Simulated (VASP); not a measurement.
Pd:

```
Pd
1.0
     0.00000    2.70823    2.70823
     2.70823    0.00000    2.70823
     2.70823    2.70823    0.00000
Pd
2
Direct
  0.12500 0.12500 0.12500
  0.87500 0.87500 0.87500
```

This isn't the form of Pd at room conditions, which is fcc.

```yaml
Program: VASP 6.6.1
Task: relaxation of cell and atoms
Functional: revPBE
Potentials_or_basis: VASP PAW PBE potentials, release 64 (Pd)
Cutoff: 500 eV
k_mesh: 10 × 10 × 10
Occupations: fermi-dirac, width 0.1 eV
Spin: no spin polarisation
```

At the start: pressure 26.2 GPa; volume 19.86 Å³/atom.

How do energy, volume and symmetry change on relaxing?

Over 18 steps the energy falls by 340.0 meV/atom and the volume is 25.17 Å³/atom (+26.7 %); space group Fd-3m (No. 227, to 0.1 Å) before and after.

Step by step:
| step | energy change (eV) | largest force (eV/Å) | pressure (GPa) | volume (Å³) |
| --- | --- | --- | --- | --- |
| 1 | 0.0000 | 0.0000 | 26.19 | 39.73 |
| 2 | -0.3797 | 0.0000 | -7.01 | 61.48 |
| 3 | -0.6800 | 0.0000 | -0.08 | 50.44 |
| 4 | -0.6800 | 0.0000 | 0.17 | 50.21 |
| 5 | -0.6800 | 0.0000 | 0.18 | 50.22 |
| 6 | -0.6800 | 0.0000 | 0.18 | 50.22 |
| 7 | -0.6800 | 0.0000 | 0.18 | 50.22 |
| 8 | -0.6800 | 0.0000 | 0.18 | 50.22 |
| 9 | -0.6800 | 0.0000 | 0.18 | 50.22 |
| 10 | -0.6800 | 0.0000 | 0.18 | 50.22 |
| 11 | -0.6800 | 0.0000 | 0.18 | 50.22 |
| 12 | -0.6800 | 0.0000 | 0.18 | 50.22 |
| 13 | -0.6800 | 0.0000 | 0.17 | 50.22 |
| 14 | -0.6800 | 0.0000 | 0.17 | 50.23 |
| 15 | -0.6800 | 0.0000 | 0.16 | 50.24 |
| 16 | -0.6800 | 0.0000 | 0.14 | 50.25 |
| 17 | -0.6800 | 0.0000 | 0.10 | 50.28 |
| 18 | -0.6801 | 0.0000 | 0.02 | 50.34 |

Final structure:
```xyz
2
Lattice="0.0000 2.9307 2.9307 2.9307 0.0000 2.9307 2.9307 2.9307 0.0000" Properties=species:S:1:pos:R:3 pbc="T T T"
Pd    0.7327    0.7327    0.7327
Pd    5.1288    5.1288    5.1288
```

Caveat: the volume moved by over 15 % at a fixed basis, so the end points are rough; the PAW data sets were made with another functional, which shifts forces and pressure a little.

The revPBE cell relaxation behind this (2 atoms in its input) took 2.7 min of wall time on one MPI rank of Intel Xeon 8481C. Launch command: `mpirun -np 1 vasp_std > vasp.out`. The host was shared, so the time is rough.
